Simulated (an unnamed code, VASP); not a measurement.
# One calculation of ScCu, two programs

```xyz
2
Lattice="3.2560 0.0163 0.0163 0.0163 3.2560 0.0163 0.0163 0.0163 3.2560" Properties=species:S:1:pos:R:3 pbc="T T T"
Sc    1.6443    1.6443    1.6443
Cu    0.0000    0.0000    0.0000
```

Change from the starting cell: equal xy, yz and zx shear strains of +1 %.

Alike in both runs: task single point; functional LDA; k mesh 11 × 11 × 11; occupations fermi-dirac, width 0.05 eV; no spin polarisation.

|  | VASP | unnamed code |
| --- | --- | --- |
| version | VASP 6.6.1 | unnamed code |
| potentials or method | VASP PAW LDA potentials, release 64 (Sc_sv, Cu), cutoff 520 eV | all-electron LAPW, scalar-relativistic |

|  | VASP | unnamed code | unnamed code less VASP |
| --- | --- | --- | --- |
| pressure (GPa) | -6.9 | -7.6 | -0.63 |
| traceless stress, the component that is largest in VASP (GPa) | -0.38 | -0.38 | +0.003 |

LDA's correlation is that of Perdew and Zunger in VASP and of Perdew and Wang (1992) in the unnamed code. The unnamed code ran all-electron here, and VASP with PAW potentials.

Run times:

- unnamed code: 23 s of wall time on 1 thread of an Intel Xeon Platinum 8488C (Sapphire Rapids), started by `dft run input.yaml --threads 1 --pin off --max-ram 3072MiB --backend cpu --events-out ev --progress --plain --runs-dir out`.

Each run was timed once on a host shared with other jobs, which can slow it. A time includes anything else that the run computed. The unnamed code was a development build.
